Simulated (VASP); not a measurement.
Input of a VASP 6.6.1 run:

INCAR

```
  PREC = Accurate
  ENCUT = 600
  EDIFF = 1E-7
  ISMEAR = 0
  SIGMA = 0.02
  LREAL = Auto
  LASPH = True
  NELM = 100
  ALGO = Normal
  ISIF = 3
  LWAVE = False
  LCHARG = False
  GGA = PE
  IBRION = 2
  NSW = 100
  EDIFFG = -0.01
```

The input KPOINTS:

```
Automatic mesh
0
Gamma
  4 4 4
```

File POSCAR:

```
KYZnC6N6
1.0
    0.0000000000      5.7459445765      5.7459445765
    5.7459445765      0.0000000000      5.7459445765
    5.7459445765      5.7459445765      0.0000000000
K Y Zn C N
1 1 1 6 6
Direct
    0.2500000000      0.2500000000      0.2500000000
    0.5000000000      0.5000000000      0.5000000000
    0.0000000000      0.0000000000      0.0000000000
    0.8067043013      0.1932956987      0.1932956987
    0.8067043013      0.1932956987      0.8067043013
    0.8067043013      0.8067043013      0.1932956987
    0.1932956987      0.8067043013      0.8067043013
    0.1932956987      0.8067043013      0.1932956987
    0.1932956987      0.1932956987      0.8067043013
    0.7047077846      0.2952922154      0.2952922154
    0.7047077846      0.2952922154      0.7047077846
    0.7047077846      0.7047077846      0.2952922154
    0.2952922154      0.7047077846      0.7047077846
    0.2952922154      0.7047077846      0.2952922154
    0.2952922154      0.2952922154      0.7047077846
```

Potentials or basis: VASP PAW PBE potentials, release 64 (K_sv, Y_sv, Zn, C, N).

Launch:

```sh
$ cat potpaw_PBE.64/K_sv/POTCAR potpaw_PBE.64/Y_sv/POTCAR potpaw_PBE.64/Zn/POTCAR potpaw_PBE.64/C/POTCAR potpaw_PBE.64/N/POTCAR > POTCAR
$ mpirun -np 1 vasp_std > vasp.out
```

Question: Predict the relaxed cell.

Answer: a = 8.134 Å, b = 8.134 Å, c = 8.134 Å, α = 60.00°, β = 60.00°, γ = 60.00°.

Question: Estimate the relaxed volume.

Answer: 25.37 Å³/atom.

Question: Predict the band gap on the k mesh.

Answer: 3.31 eV (least direct gap 3.38 eV).

Final structure:
```
K Y Zn C N
1.0
     0.00000    5.75144    5.75144
     5.75144    0.00000    5.75144
     5.75144    5.75144    0.00000
K Y Zn C N
1 1 1 6 6
Direct
  0.25000 0.25000 0.25000
  0.50000 0.50000 0.50000
  0.00000 0.00000 0.00000
  0.80678 0.19322 0.19322
  0.80678 0.19322 0.80678
  0.80678 0.80678 0.19322
  0.19322 0.80678 0.80678
  0.19322 0.80678 0.19322
  0.19322 0.19322 0.80678
  0.70458 0.29542 0.29542
  0.70458 0.29542 0.70458
  0.70458 0.70458 0.29542
  0.29542 0.70458 0.70458
  0.29542 0.70458 0.29542
  0.29542 0.29542 0.70458
```

A k mesh can miss the band edges.

The PBE cell relaxation behind this (15 atoms in its input) took 51 min on one MPI rank of Intel Xeon Platinum 8375C (Ice Lake). The host was shared with other jobs, which can slow a run.
